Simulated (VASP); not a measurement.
A run of VASP 6.6.1:

File INCAR:

```
ALGO = Normal
EDIFF = 1E-6
ENCUT = 400
GGA = PE
GGA_COMPAT = False
ISIF = 2
ISMEAR = 0
LASPH = True
LCHARG = False
LREAL = False
LWAVE = False
NBANDS = 86
NELM = 120
PREC = Accurate
SIGMA = 0.03
```

File KPOINTS:

```
k-points
0
Gamma
  9 9 2
```

File POSCAR:

```
ZnS
1.0
    3.8492409039      0.0000000000      0.0000000000
   -1.9246204519      3.3335404080      0.0000000000
    0.0000000000      0.0000000000     25.1431336698
Zn S
8 8
Direct
    0.0000000000      0.0000000000      0.0000074797
    0.3333333333      0.6666666667      0.1250726307
    0.6666666667      0.3333333333      0.2499907020
    0.0000000000      0.0000000000      0.3749205903
    0.3333333333      0.6666666667      0.5000074797
    0.0000000000      0.0000000000      0.6250726307
    0.6666666667      0.3333333333      0.7499907020
    0.3333333333      0.6666666667      0.8749205903
    0.0000000000      0.0000000000      0.0938468635
    0.3333333333      0.6666666667      0.2187903227
    0.6666666667      0.3333333333      0.3437216193
    0.0000000000      0.0000000000      0.4686502204
    0.3333333333      0.6666666667      0.5938468635
    0.0000000000      0.0000000000      0.7187903227
    0.6666666667      0.3333333333      0.8437216193
    0.3333333333      0.6666666667      0.9686502204
```

Potentials or basis: VASP PAW PBE potentials, release 64 (Zn, S).

Launch:

```bash
$ cat potpaw_PBE.64/Zn/POTCAR potpaw_PBE.64/S/POTCAR > POTCAR
$ mpirun -np 1 vasp_std > vasp.out
```

Hardware: 1 thread of Intel Xeon 8259CL (shared host).

Q: How long does it take, and how much memory?

A: It took 24 min on 1 thread of Intel Xeon 8259CL, with other jobs on the host, peak memory 0.54 GiB. Counts: scf iterations 19, k points 24.
